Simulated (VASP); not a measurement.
The system is MnO.

```xyz
2
Lattice="0.0000 2.4365 2.4365 2.4365 0.0000 2.4365 2.4365 2.4365 0.0000" Properties=species:S:1:pos:R:3 pbc="T T T"
Mn    0.0000    0.0000    0.0000
O     1.2183    1.2183    1.2183
```

Base run:

| Quantity | Value |
| --- | --- |
| Program | VASP 6.6.1 |
| Functional | LDA |
| Potentials or basis | VASP PAW LDA potentials, release 64 (Mn_pv, O) |
| Cutoff | 600 eV |
| k mesh | 7 × 7 × 7 |
| Occupations | gaussian, width 0.05 eV |
| Spin | collinear spin, ferromagnetic start |
| Starting moments | [2.5, 0.0] μB |
| Fixed moment | 2.5 μB |

Its results: pressure -34.7 GPa; site moments Mn +2.47; O -0.04 μB.

Problem. After a change of settings the same cell gave: pressure -40.7 GPa; site moments Mn +1.25; O -0.04 μB. Which change was it?
A. fixed moment from 2.5 μB to 5 μB; moments at the start from [2.5, 0.0] to [5.0, 0.0]
B. fixed moment from 2.5 μB to none; moments at the start from [2.5, 0.0] to [5.0, 0.0]
C. fixed moment from 2.5 μB to 1.25 μB; moments at the start from [2.5, 0.0] to [1.25, 0.0]
D. fixed moment from 2.5 μB to none; moments at the start from [2.5, 0.0] to [4.0, 0.22]

Solution. C.

Caveats: the cell stands under tension; the total moment is fixed, so each spin has its own Fermi level and the state may be an excited one; a cell with one magnetic atom can't hold antiferromagnetic order, which such compounds often take.

Timing: 5 timed runs behind this (LDA single point; inputs of 2 atoms) took 26 to 31 s of wall time each (median 29 s), on one MPI rank of Intel Xeon Platinum 8488C (Sapphire Rapids). Launch command: `mpirun -np 1 vasp_std > vasp.out`. The hosts were shared with other jobs, which can slow a run.
